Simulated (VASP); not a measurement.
WS3:

```
W S
1.0
     4.34188    0.00000    0.00000
     0.00000    4.34188    0.00000
     0.00000    0.00000    3.96850
W S
1 3
Direct
  0.00000 0.00000 0.00000
  0.00000 0.50000 0.50000
  0.50000 0.00000 0.50000
  0.50000 0.50000 0.00000
```

The cell was generated, and may not be a known phase.

- Program: VASP 6.6.1
- Task: relaxation of cell and atoms
- Functional: PBE
- Potentials or basis: VASP PAW PBE potentials, release 64 (W_sv, S)
- Cutoff: 500 eV
- k mesh: 3 × 3 × 4
- Occupations: gaussian, width 0.15 eV
- Spin: no spin polarisation

At the start: pressure -17.0 GPa; volume 18.70 Å³/atom.

Problem. Where does the relaxation end?

Solution. Over 9 steps the energy falls by 386.0 meV/atom and the volume is 14.69 Å³/atom (-21.4 %); space group P4/mmm (No. 123, to 0.1 Å) before and after.

The path:
```tsv
step	energy change (eV)	largest force (eV/Å)	pressure (GPa)	volume (Å³)
1	0.0000	0.0000	-17.02	74.81
2	-0.9294	0.0000	13.98	55.24
3	-1.0704	0.0000	2.14	59.47
4	-1.3746	0.0000	3.12	58.42
5	-1.4959	0.0000	3.92	57.46
6	-1.3192	0.0000	11.07	55.09
7	-1.5164	0.0000	4.65	56.91
8	-1.5120	0.0000	-4.49	60.93
9	-1.5442	0.0000	-0.10	58.78
```

Final structure:
```
W S
1.0
     4.32453    0.00000    0.00000
     0.00000    4.32453    0.00000
     0.00000    0.00000    3.14288
W S
1 3
Direct
  0.00000 0.00000 0.00000
  0.00000 0.50000 0.50000
  0.50000 0.00000 0.50000
  0.50000 0.50000 0.00000
```

Caveat: the k points lie up to 0.50 Å⁻¹ apart in the final cell, too coarse for converged energies and pressures of a metal; the volume moved by over 15 % at a fixed basis, so the end points are rough.

Time and hardware: the PBE cell relaxation behind this (4 atoms in its input) took 85 s of wall time on one MPI rank of Intel Xeon 8481C. Command: `mpirun -np 1 vasp_std > vasp.out`. The host was shared with other jobs.
